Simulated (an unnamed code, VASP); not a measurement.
## One calculation of H, two programs

```
H
1.0
    -1.74412    1.75503    2.18290
     1.75503   -1.74412    2.18290
     1.75289    1.75289   -2.17413
H
2
Direct
  0.91304 0.91304 0.00000
  0.08696 0.08696 0.00000
```

Change from the starting cell: equal xy, yz and zx engineering shears of +0.5 %, PAW files.

Alike in both runs: functional PBEsol; k mesh 10 × 10 × 10; no spin polarisation.

The unnamed code relaxed the structure, and its values are those at the end. VASP's run is a single point on that final structure, the one shown.

```csv
,VASP,unnamed code
version,VASP 6.6.1,unnamed code
potentials or method,"VASP PAW PBE potentials, release 64 (H)","PAW with the unnamed code's default frozen-core files, scalar-relativistic"
plane-wave cutoff (eV),500,420
occupations,"gaussian, width 0.01 eV",fixed
valence electrons in the cell,2,2
```

The unnamed code gave:

* gap on the k mesh at the Fermi level (eV): 8.84
* pressure (GPa): 0.0
* rms of the force components (eV/Å): 0.001

Q: What did VASP give for the same quantities?

A: gap on the k mesh at the Fermi level (eV): 8.84; pressure (GPa): -0.2; rms of the force components (eV/Å): 0.003.

VASP's potentials were made for PBE, not for PBEsol.

Cost of the runs:

- unnamed code: 3.7 s of wall time on 1 thread of an Arm Neoverse V1, started by `dft run input.yaml --threads 1 --pin off --max-ram 3072MiB --backend cpu --events-out ev --progress --plain --runs-dir out`.

Each time is that of a single run on a shared host, so it is rough. The unnamed code's time covers its whole relaxation. The unnamed code was a development build. These times show the scale of the cost.
